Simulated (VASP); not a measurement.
A run of VASP 6.6.1 is set up as follows.

Contents of INCAR:

```
PREC     = Accurate       # precision mode
ENCUT    = 500            # plane-wave cutoff, eV
EDIFF    = 1E-6           # SCF threshold, eV
ISMEAR   = -1             # smearing method
SIGMA    = 0.08           # smearing width, eV
LREAL    = False          # projectors in reciprocal space
LASPH    = True           # aspherical terms in the spheres
NELM     = 120            # most SCF steps
ALGO     = Normal         # electronic algorithm
ISIF     = 2              # what is computed and relaxed
LWAVE    = False          # write WAVECAR
LCHARG   = False          # write CHGCAR
GGA      = PS             # functional
NBANDS   = 15             # bands
GGA_COMPAT= False
```

File KPOINTS:

```
regular mesh
0
Gamma
  14 14 10
```

POSCAR

```
HfB2
1.0
    3.1280410139      0.0000000000      0.0000000000
   -1.5640205069      2.7089629821      0.0000000000
    0.0000000000      0.0000000000      3.4456927459
Hf B
1 2
Direct
    0.0000000000      0.0000000000      0.0000000000
    0.3333333333      0.6666666667      0.5000000000
    0.6666666667      0.3333333333      0.5000000000
```

Potentials or basis: VASP PAW PBE potentials, release 64 (Hf_pv, B).

The run is started by

```console
$ cat potpaw_PBE.64/Hf_pv/POTCAR potpaw_PBE.64/B/POTCAR > POTCAR
$ mpirun -np 1 vasp_std > vasp.out
```

Estimate the pressure.

-0.1 GPa.

Predict the band gap on the k mesh.

zero (bands 8 and 9 overlap by 1.15 eV).

Stress tensor (GPa, compression positive):
```
-0.18  0.00  0.00
 0.00 -0.18  0.00
 0.00  0.00  0.16
```

Caveat: the PAW data sets were made with another functional, which shifts forces and pressure a little; spin-orbit coupling is left out, which moves the levels of the heavy elements.

The PBEsol single point behind this (3 atoms in its input) took 88 s of wall time on one MPI rank of Intel Xeon (Emerald Rapids). The host was shared, so the time is rough.
